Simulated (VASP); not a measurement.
A run of VASP 6.6.1:

The input INCAR:

```
SYSTEM = TaVN2
PREC     = Accurate       ! precision mode
ENCUT    = 520            ! plane-wave cutoff, eV
EDIFF    = 1E-7           ! SCF threshold, eV
ISMEAR   = -1             ! smearing method
SIGMA    = 0.05           ! smearing width, eV
LREAL    = .FALSE.        ! projectors in reciprocal space
LASPH    = .TRUE.         ! aspherical terms in the spheres
NELM     = 150            ! most SCF steps
ALGO     = Normal         ! electronic algorithm
ISIF     = 2              ! what is computed and relaxed
LWAVE    = .FALSE.        ! write WAVECAR
LCHARG   = .TRUE.         ! write CHGCAR
ISPIN    = 2              ! spin polarisation
MAGMOM   = 0 2 0 0        ! initial moments
LORBIT   = 11             ! projections on sites
LMAXMIX  = 4              ! l up to which the mixer works
GGA      = B5             ! functional
ALDAX    = 1.0          
AGGAX    = 1.0          
AGGAC    = 1.0          
ALDAC    = 0.0          
LELF     = .TRUE.         ! ELF
LVHAR    = .TRUE.       
NBANDS   = 29             ! bands
```

Contents of KPOINTS:

```
Automatic mesh
0
G
  9 9 6
  0 0 0
```

File POSCAR:

```
TaVN2
1.0
    3.0863871391      0.0000000000      0.0000000000
    0.0000000000      3.0863871391      0.0000000000
    0.0000000000      0.0000000000      4.3463022494
Ta V N
1 1 2
Direct
    0.0000000000      0.0000000000      0.0000000000
    0.5000000000      0.5000000000      0.5000000000
    0.5000000000      0.5000000000      0.0000000000
    0.0000000000      0.0000000000      0.5000000000
```

Potentials or basis: VASP PAW PBE potentials, release 64 (Ta_pv, V_sv, N).

Run with:

```console
$ cat potpaw_PBE.64/Ta_pv/POTCAR potpaw_PBE.64/V_sv/POTCAR potpaw_PBE.64/N/POTCAR > POTCAR
$ mpirun -np 1 vasp_std > vasp.out
```

Hardware: 1 thread of Intel(R) Xeon(R) Platinum 8488C (Sapphire Rapids), with other jobs on the host.

Q: How long does it take, and how much memory?

A: Wall time 86 s on 1 thread of Intel(R) Xeon(R) Platinum 8488C (Sapphire Rapids), with other jobs on the host, peak memory 0.25 GiB. Counts: scf iterations 19, k points 60.
